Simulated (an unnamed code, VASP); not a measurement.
**Al11O15 in VASP and in the unnamed code**

INCAR

```
PREC = Accurate ; ENCUT = 520
EDIFF = 1E-6 ; ISMEAR = 0
SIGMA = 0.05 ; LREAL = False
LASPH = True ; NELM = 120
ALGO = Normal ; ISIF = 2
LWAVE = False ; LCHARG = False
LDIPOL = True ; IDIPOL = 3
DIPOL = 0.5 0.5 0.369 ; GGA = PE
NBANDS = 80 ; GGA_COMPAT = False
NELMDL = -8
```

KPOINTS

```
regular mesh
0
Gamma
  9 9 1
```

File POSCAR:

```
Al11O15
1.0
    4.8111003647      0.0000000000      0.0000000000
   -2.4055501824      4.1665351360      0.0000000000
    0.0000000000      0.0000000000     31.5742945579
Al O
11 15
Direct
    0.3333333333      0.6666666667      0.2193300107
    1.0000000000      0.0000000000      0.2503583879
    0.6666666667      0.3333333333      0.2588931581
    0.3333333333      0.6666666667      0.3194058082
    0.0000000000      0.0000000000      0.3337673503
    0.6666666667      0.3333333333      0.3876149971
    0.3333333333      0.6666666667      0.4037028185
    0.0000000000      0.0000000000      0.4561929765
    0.6666666667      0.3333333333      0.4732250937
    0.3333333333      0.6666666667      0.5291946803
    0.0000000000      0.0000000000      0.5401086045
    0.6819188981      0.0250610388      0.2225610965
    0.9749389612      0.6568578592      0.2225610965
    0.3431421408      0.3180811019      0.2225610965
    1.0011472347      0.3117398406      0.2911953236
    0.6882601594      0.6894073941      0.2911953236
    0.3105926059     -0.0011472347      0.2911953236
    0.3319015337      0.3594687898      0.3610235473
    0.6405312102      0.9724327439      0.3610235473
    0.0275672561      0.6680984663      0.3610235473
    0.6664091215      0.6387452005      0.4301808618
    0.3612547995      0.0276639210      0.4301808618
    0.9723360790      0.3335908785      0.4301808618
    0.0017742090      0.6944224196      0.4994109868
    0.3055775804      0.3073517894      0.4994109868
    0.6926482106     -0.0017742090      0.4994109868
```

Input for the unnamed code:

```yaml
crystal:
  lattice:
    - [4.8111003647, 0.0, 0.0]
    - [-2.4055501824, 4.166535136, 0.0]
    - [0.0, 0.0, 31.5742945579]
  atoms:
    - { symbol: Al, position: [0.3333333333, 0.6666666667, 0.2193300107] }
    - { symbol: O, position: [0.6819188981, 0.0250610388, 0.2225610965] }
    - { symbol: O, position: [0.9749389612, 0.6568578592, 0.2225610965] }
    - { symbol: O, position: [0.3431421408, 0.3180811019, 0.2225610965] }
    - { symbol: Al, position: [1.0, 0.0, 0.2503583879] }
    - { symbol: Al, position: [0.6666666667, 0.3333333333, 0.2588931581] }
    - { symbol: O, position: [1.0011472347, 0.3117398406, 0.2911953236] }
    - { symbol: O, position: [0.6882601594, 0.6894073941, 0.2911953236] }
    - { symbol: O, position: [0.3105926059, -0.0011472347, 0.2911953236] }
    - { symbol: Al, position: [0.3333333333, 0.6666666667, 0.3194058082] }
    - { symbol: Al, position: [0.0, 0.0, 0.3337673503] }
    - { symbol: O, position: [0.3319015337, 0.3594687898, 0.3610235473] }
    - { symbol: O, position: [0.6405312102, 0.9724327439, 0.3610235473] }
    - { symbol: O, position: [0.0275672561, 0.6680984663, 0.3610235473] }
    - { symbol: Al, position: [0.6666666667, 0.3333333333, 0.3876149971] }
    - { symbol: Al, position: [0.3333333333, 0.6666666667, 0.4037028185] }
    - { symbol: O, position: [0.6664091215, 0.6387452005, 0.4301808618] }
    - { symbol: O, position: [0.3612547995, 0.027663921, 0.4301808618] }
    - { symbol: O, position: [0.972336079, 0.3335908785, 0.4301808618] }
    - { symbol: Al, position: [0.0, 0.0, 0.4561929765] }
    - { symbol: Al, position: [0.6666666667, 0.3333333333, 0.4732250937] }
    - { symbol: O, position: [0.001774209, 0.6944224196, 0.4994109868] }
    - { symbol: O, position: [0.3055775804, 0.3073517894, 0.4994109868] }
    - { symbol: O, position: [0.6926482106, -0.001774209, 0.4994109868] }
    - { symbol: Al, position: [0.3333333333, 0.6666666667, 0.5291946803] }
    - { symbol: Al, position: [0.0, 0.0, 0.5401086045] }
basis:
  ecutwfc: 420
kpoints:
  mp_grid: { grid: [9, 9, 1] }
hamiltonian:
  xc: pbe
  pseudopotentials: { kind: paw, paw: { folder: soft_1 } }
scf:
  occupations: { method: gaussian, width: 0.05 }
  n_extra_bands: 14
  max_iter: 160
output:
  forces: true
  eigenvalues: true
efield:
  axis: 3
  dipole_correction: true
```

Alike in both runs: task single point; functional PBE; k mesh 9 × 9 × 1; occupations gaussian, width 0.05 eV; no spin polarisation.

|  | VASP | unnamed code |
| --- | --- | --- |
| version | VASP 6.6.1 | unnamed code |
| potentials or method | VASP PAW PBE potentials, release 64 (Al, O), cutoff 520 eV | scalar-relativistic, plane waves, PAW |
| valence electrons in the cell | 123 | 123 |

```csv
,VASP,unnamed code,unnamed code less VASP
gap on the k mesh at the Fermi level (eV),none,none,-
rms of the force components (eV/Å),0.136,0.136,-0.0002
```

A gap of «none» marks a metal or a gap that the smearing closes. With one functional, cell and mesh, what is left measures potentials, basis and numerics. The unnamed code's warnings: vacuum below fermi.

How long it took:

- unnamed code: 4.6 s of wall time on 1 NVIDIA H100 GPU, with 4 threads of an AMD EPYC 7R13 (Zen 3).

Each time is that of a single run on a shared host, so it is rough. A time includes anything else that the run computed. The unnamed code was a development build.
